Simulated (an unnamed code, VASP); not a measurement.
# Cd3HgTe4 in VASP and in the unnamed code

```xyz
8
Lattice="-3.2806 3.2806 6.5616 3.2806 -3.2806 6.5616 3.2806 3.2806 -6.5616" Properties=species:S:1:pos:R:3 pbc="T T T"
Cd    0.0000    3.2806    3.2808
Cd    0.0000    0.0000    6.5616
Cd    3.2806    0.0000    3.2808
Te    1.6344   -1.6344    4.9152
Te    1.6344    1.6344    8.2080
Te   -1.6344    1.6344    4.9152
Te    1.6462    1.6462    1.6464
Hg    0.0000    0.0000    0.0000
```

Alike in both runs: task single point; functional PBE; k mesh 4 × 4 × 4; no spin polarisation.

```csv
,VASP,unnamed code
version,VASP 6.6.1,unnamed code
potentials or method,"VASP PAW PBE potentials, release 64 (Cd, Te, Hg)","plane waves, PAW"
plane-wave cutoff (eV),520,420
occupations,"gaussian, width 0.01 eV",fixed
valence electrons in the cell,72,144
```

```tsv
	VASP	unnamed code	unnamed code less VASP
gap on the k mesh at the Fermi level (eV)	0.28	0.28	+0.003
pressure (GPa)	1.2	1.1	-0.10
```

VASP's potentials hold 72 valence electrons a cell and the unnamed code's 144, so a difference there can come from the potentials and not from the codes.

Spin-orbit coupling is off throughout.

Time and hardware:

|  | VASP | unnamed code |
| --- | --- | --- |
| wall time | not given | 13 s |
| run on | 1 core | 2 threads |
| processor | Intel Xeon Platinum 8488C (Sapphire Rapids) | Arm Neoverse V1 |
| launch command | `mpirun -np 1 vasp_std > vasp.out` | `dft run input.yaml --threads 2 --pin off --max-ram 3686MiB --backend cpu --events-out ev --progress --plain --runs-dir out` |

Each run was timed once on a host shared with other jobs, which can slow it. A time includes anything else that the run computed. The unnamed code was a development build. These times show the scale of the cost.
